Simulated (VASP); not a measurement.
Crystal: TaF3.

```
CELL_PARAMETERS angstrom
3.90120 0.00000 0.00000
0.00000 3.90120 0.00000
0.00000 0.00000 7.80240
ATOMIC_POSITIONS crystal
Ta 0.00000 0.00000 0.00000
Ta 0.00000 0.00000 0.50000
F 0.50000 0.00000 0.00000
F 0.00000 0.50000 0.00000
F 0.00000 0.00000 0.25000
F 0.50000 0.00000 0.50000
F 0.00000 0.50000 0.50000
F 0.00000 0.00000 0.75000
```

Base run:

| Item | Value |
| --- | --- |
| Program | VASP 6.6.1 |
| Functional | PBE |
| Potentials or basis | VASP PAW PBE potentials, release 64 (Ta_pv, F) |
| Cutoff | 600 eV |
| k mesh | 5 × 5 × 3 |
| Occupations | gaussian, width 0.05 eV |
| Spin | collinear spin |
| Starting moments | [0.0, -0.85, 0.01, 0.01, -0.03, -0.06, -0.06, -0.03] μB |
| Hubbard terms | Ta d U = 8.0 eV |

Its results: pressure 44.9 GPa; net moment 0.05 μB per cell; site moments Ta +1.65, -1.59; F +0.02, -0.01 (each value once) μB.

**Question.** The run is repeated on the same cell with these changes: moments at the start from [0.0, -0.85, 0.01, 0.01, -0.03, -0.06, - to [0.84, -0.84, 0.05, 0.05, 0.0, -0.05, -0. What comes out?

**Answer.** Pressure 42.4 GPa; net moment 0.00 μB per cell; site moments Ta +1.62, -1.62; F -0.00, +0.00 (each value once) μB.

Caveats: the cell stands under pressure.

Time and hardware: of two timed runs behind this (PBE+U single point; inputs of 8 atoms), the shorter took 5.1 min of wall time and the longer 6.9 min, on one MPI rank of virtual AMD Turin. Launch command: `mpirun -np 1 vasp_std > vasp.out`. The hosts were shared with other jobs.
